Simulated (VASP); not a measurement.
C (a cell with a defect), 63 atoms in the cell. The cell holds a defect, 63 atoms: a = 7.140 Å, b = 7.140 Å, c = 7.140 Å, α = 90.00°, β = 90.00°, γ = 90.00°. 

```yaml
Program: VASP 6.6.1
Task: single point
Functional: PBE
Potentials_or_basis: VASP PAW PBE potentials, release 64 (C)
Cutoff: 520 eV
k_mesh: 2 × 2 × 2
Occupations: gaussian, width 0.05 eV
Spin: no spin polarisation
Dipole_correction: no
Charge: -2
Further_INCAR_settings: LREAL = Auto; ALGO = Normal; EDIFF = 1e-06; NBANDS = 163; NELECT = 254.0
```

Potentials or basis: VASP PAW PBE potentials, release 64 (C).

The run is started by

```bash
$ cat potpaw_PBE.64/C/POTCAR > POTCAR
$ mpirun -np 1 vasp_std > vasp.out
```

Hardware: 1 thread of AMD EPYC 7R43 64-Core Processor (Zen 3) (shared host).

Problem. How long does it take, and how much memory?

Solution. It took 33 min on 1 thread of AMD EPYC 7R43 64-Core Processor (Zen 3) (shared host), peak memory 0.53 GiB. Counts: scf iterations 21, k points 8.
